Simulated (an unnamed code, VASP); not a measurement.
# One calculation of ZnSe, two programs

File INCAR:

```
  ALGO = Normal
  DIPOL = 0.5 0.5 0.382
  EDIFF = 1E-6
  ENCUT = 400
  GGA = PE
  GGA_COMPAT = False
  IDIPOL = 3
  ISIF = 2
  ISMEAR = 0
  IVDW = 12
  LASPH = True
  LCHARG = True
  LDIPOL = True
  LELF = True
  LREAL = False
  LVACPOTAV = True
  LVHAR = True
  LWAVE = False
  NBANDS = 26
  NELM = 120
  NELMDL = -8
  PREC = Accurate
  SIGMA = 0.05
```

Contents of KPOINTS:

```
k-points
0
Gamma
  9 9 1
```

POSCAR

```
ZnSe
1.0
    4.0653987105      0.0000000000      0.0000000000
   -2.0326993553      3.5207385598      0.0000000000
    0.0000000000      0.0000000000     18.0124956059
Zn Se
2 2
Direct
    0.3333333333      0.6666666667      0.2640526836
    0.1111111111      1.2222222222      0.5142261133
    0.6666666667      0.3333333333      0.2498265703
    0.4444444444      0.8888888889      0.5000000000
```

Input for the unnamed code:

```yaml
crystal:
  lattice:
    - [4.0653987105, 0.0, 0.0]
    - [-2.0326993553, 3.5207385598, 0.0]
    - [0.0, 0.0, 18.0124956059]
  atoms:
    - { symbol: Zn, position: [0.3333333333, 0.6666666667, 0.2640526836] }
    - { symbol: Se, position: [0.6666666667, 0.3333333333, 0.2498265703] }
    - { symbol: Zn, position: [0.1111111111, 1.2222222222, 0.5142261133] }
    - { symbol: Se, position: [0.4444444444, 0.8888888889, 0.5] }
basis:
  ecutwfc: 420
kpoints:
  mp_grid: { grid: [9, 9, 1] }
hamiltonian:
  xc: pbe
  pseudopotentials: { kind: paw, paw: { folder: soft_1 } }
  dispersion: d3bj
scf:
  occupations: { method: gaussian, width: 0.05 }
output:
  forces: true
  eigenvalues: true
efield:
  axis: 3
  dipole_correction: true
  ramp_width: 0.04
```

Alike in both runs: task single point; functional PBE; dispersion D3(BJ); k mesh 9 × 9 × 1; occupations gaussian, width 0.05 eV; no spin polarisation.

|  | VASP | unnamed code |
| --- | --- | --- |
| version | VASP 6.6.1 | unnamed code |
| potentials or method | VASP PAW PBE potentials, release 64 (Zn, Se), cutoff 400 eV | scalar-relativistic, plane waves, PAW |
| valence electrons in the cell | 36 | 56 |

```csv
,VASP,unnamed code,unnamed code less VASP
gap on the k mesh at the Fermi level (eV),1.26,1.26,-0.001
least direct gap on the mesh (eV),1.26,1.26,-0.001
rms of the force components (eV/Å),0.037,0.036,-0.0012
```

VASP's potentials hold 36 valence electrons a cell and the unnamed code's 56, so a difference there can come from the potentials and not from the codes.

How long it took:

- unnamed code: 28 s of wall time on 1 thread of an Arm Neoverse V2, started by `dft run input.yaml --threads 1 --pin off --max-ram 3072MiB --backend cpu --events-out ev --progress --plain --runs-dir out`.

Each time is that of a single run on a shared host, so it is rough. A time includes anything else that the run computed. The unnamed code was a development build. These times show the scale of the cost.
